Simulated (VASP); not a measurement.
A run of VASP 6.6.1 is set up as follows.

The input INCAR:

```
SYSTEM = Cr
PREC = Accurate
ENCUT = 600
EDIFF = 1E-6
ISMEAR = 0
SIGMA = 0.1
LREAL = .False.
LASPH = .True.
NELM = 80
ALGO = Normal
ISIF = 3
LWAVE = .False.
LCHARG = .False.
GGA = PE
IBRION = 2
NSW = 100
EDIFFG = -0.005
```

KPOINTS

```
Automatic mesh
0
Gamma
  20 20 20
  0 0 0
```

POSCAR

```
Cr
1.0
   -1.4248462202      1.4248462202      1.4248462202
    1.4248462202     -1.4248462202      1.4248462202
    1.4248462202      1.4248462202     -1.4248462202
Cr
1
Direct
    0.0000000000      0.0000000000      0.0000000000
```

Potentials or basis: VASP PAW PBE potentials, release 64 (Cr_pv).

Launch:

```sh
$ cat potpaw_PBE.64/Cr_pv/POTCAR > POTCAR
$ mpirun -np 1 vasp_std > vasp.out
```

Q: What does it give for the relaxed cell?

A: a = 2.465 Å, b = 2.465 Å, c = 2.465 Å, α = 109.47°, β = 109.47°, γ = 109.47°.

Q: Estimate the relaxed volume.

A: 11.52 Å³/atom.

Final structure:
```
CELL_PARAMETERS angstrom
-1.42290 1.42290 1.42290
1.42290 -1.42290 1.42290
1.42290 1.42290 -1.42290
ATOMIC_POSITIONS crystal
Cr 0.00000 0.00000 0.00000
```

Caveat: the run has no spin polarisation. Spin polarisation is off, so any magnetic state and its effect on volume and gap are missing.

Timing: the PBE cell relaxation behind this took 36 s of wall time on one MPI rank of Intel Xeon Platinum 8488C (Sapphire Rapids). The host was shared with other jobs.
